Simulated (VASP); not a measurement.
Runs of VASP 6.6.1 on K3TbTe2. The structure is that of space group P6/mmm (No. 191), or close to it. The cells are those of the table. The cell was generated, and may not be a known phase.

```tsv
task	cell	k mesh	gap on the mesh (eV)	pressure (GPa)	relaxed volume (Å³/atom)
single point	a = 6.514, b = 6.514, c = 5.135 Å, angles 90.0, 90.0, 120.0°, 6 atoms	3 × 3 × 4	none	5.6	-
relaxation of cell and atoms	relaxed from a = 6.514, b = 6.514, c = 5.135 Å, angles 90.0, 90.0, 120.0°, 6 atoms	3 × 3 × 4	none	0.0	37.05
relaxation of cell and atoms	relaxed from a = 6.739, b = 6.739, c = 5.599 Å, angles 90.0, 90.0, 120.0°, 6 atoms	6 × 6 × 8	none	0.0	36.62
single point	a = 6.714, b = 6.714, c = 5.633 Å, angles 90.0, 90.0, 120.0°, 6 atoms	6 × 6 × 8	none	0.0	-
single point	a = 6.739, b = 6.739, c = 5.599 Å, angles 90.0, 90.0, 120.0°, 6 atoms	3 × 3 × 4	none	(a)	-
```

Alike in all rows: level PBE; potentials or basis VASP PAW PBE potentials, release 64 (K_sv, Tb_3, Te), 4f in core; no spin polarisation; cutoff (eV) 500; smearing gaussian 0.1 eV.

Q: Estimate the missing entries.

A: (a) 0.1.

Caveats: some runs use coarse meshes; spin-orbit coupling is left out, which moves the levels of the heavy elements; the 4f electrons are frozen in the core, so they carry no moment and show no levels; the volume moved by over 15 % at a fixed basis, so the end points are rough (at least some runs).

A k mesh can miss the band edges, and the runs leave out spin-orbit coupling on Tb, Te.

A gap of «none» marks levels without a gap at the run's occupations.

Wall times with 6 atoms in the input: PBE single point (3 runs), 2 to 13 min each; PBE cell relaxation (2 runs), 5.1 to 29 min each. They ran on one MPI rank of AMD EPYC 7571. Launch command: `mpirun -np 1 vasp_std > vasp.out`. The times give a sense of scale, and aren't a controlled comparison. The hosts were shared with other jobs.
